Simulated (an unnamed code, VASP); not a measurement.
# ZrC: VASP beside the unnamed code

```xyz
4
Lattice="3.8869 0.0000 0.0000 -1.9434 3.3661 0.0000 0.0000 0.0000 4.7181" Properties=species:S:1:pos:R:3 pbc="T T T"
Zr    1.9434    1.1220    0.3216
Zr    0.0000    2.2441    2.6806
C     1.9434    1.1220    2.6282
C     0.0000    2.2441    0.2691
```

Alike in both runs: task single point; functional PBE; k mesh 15 × 15 × 8; no spin polarisation.

```csv
,VASP,unnamed code
version,VASP 6.6.1,unnamed code
potentials or method,"VASP PAW PBE potentials, release 64 (Zr_sv, C)","scalar-relativistic, plane waves, PAW"
plane-wave cutoff (eV),520,550
occupations,tetrahedron,tetrahedron-uncorrected
valence electrons in the cell,32,32
```

The unnamed code gave:

- gap on the k mesh at the Fermi level (eV): none
- pressure (GPa): 0.0
- traceless stress, the component that is largest in VASP (GPa): 0.03
- rms of the force components (eV/Å): 0.003

**Question.** Which values does VASP return?

**Answer.** gap on the k mesh at the Fermi level (eV): none; pressure (GPa): 0.2; traceless stress, the component that is largest in VASP (GPa): 0.07; rms of the force components (eV/Å): 0.004.

Atom by atom the forces differ by 0.001 eV/Å (rms over components). A gap of «none» marks a metal or a gap that the smearing closes. The unnamed code's warnings: band table not solved further.

Run times:

|  | VASP | unnamed code |
| --- | --- | --- |
| wall time | not given | 10 s |
| run on | 1 core | 2 threads |
| processor | virtual AMD Turin | Arm Neoverse V2 |
| launch command | `mpirun -np 1 vasp_std > vasp.out` | `dft run input.yaml --threads 2 --pin off --max-ram 2662MiB --backend cpu --events-out ev --progress --plain --runs-dir out` |

Each time is that of a single run on a shared host, so it is rough. A run may also have computed things that aren't shown. The unnamed code was a development build.
